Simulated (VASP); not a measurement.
Crystal: Al.

```
Al
1.0
     0.00000    2.01946    2.01946
     2.01946    0.00000    2.01946
     2.01946    2.01946    0.00000
Al
1
Cartesian
  0.0000 0.0000 0.0000
```

```yaml
Program: VASP 6.6.1
Task: relaxation of cell and atoms
Functional: r2SCAN
Potentials_or_basis: VASP PAW PBE potentials, release 64 (Al)
Cutoff: 550 eV
k_mesh: 18 × 18 × 18
Occupations: gaussian, width 0.1 eV
Spin: no spin polarisation
```

At the start: pressure -3.3 GPa; volume 16.47 Å³/atom.

Task: How do energy, volume and symmetry change on relaxing?

Result: Over 16 steps the energy falls by 6.7 meV/atom and the volume is 15.85 Å³/atom (-3.8 %); space group Fm-3m (No. 225, to 0.1 Å) before and after.

Step by step:
```tsv
step	energy change (eV)	largest force (eV/Å)	pressure (GPa)	volume (Å³)
1	0.0000	0.0000	-3.27	16.47
2	-0.0063	0.0000	0.99	15.68
3	-0.0067	0.0000	0.04	15.84
4	-0.0067	0.0000	-0.04	15.85
5	-0.0067	0.0000	-0.04	15.85
6	-0.0067	0.0000	-0.04	15.85
7	-0.0067	0.0000	-0.04	15.85
8	-0.0067	0.0000	-0.04	15.85
9	-0.0067	0.0000	-0.04	15.85
10	-0.0067	0.0000	-0.04	15.85
11	-0.0067	0.0000	-0.03	15.85
12	-0.0067	0.0000	-0.03	15.85
13	-0.0067	0.0000	-0.03	15.85
14	-0.0067	0.0000	-0.03	15.85
15	-0.0067	0.0000	-0.03	15.85
16	-0.0067	0.0000	-0.01	15.85
```

Final structure:
```cif
data_structure
_symmetry_space_group_name_H-M 'P 1'
_symmetry_Int_Tables_number 1
_cell_length_a 2.8195
_cell_length_b 2.8195
_cell_length_c 2.8195
_cell_angle_alpha 60.000
_cell_angle_beta 60.000
_cell_angle_gamma 60.000
_cell_volume 15.85
loop_
_atom_site_label
_atom_site_type_symbol
_atom_site_fract_x
_atom_site_fract_y
_atom_site_fract_z
_atom_site_occupancy
Al1 Al 0.00000 0.00000 0.00000 1
```

Caveat: the PAW data sets were made with another functional, which shifts forces and pressure a little.

Timing: the r2SCAN cell relaxation behind this needed 8.9 min of wall time on one MPI rank of Intel Xeon 8481C. Command: `mpirun -np 1 vasp_std > vasp.out`. The host was shared with other jobs.
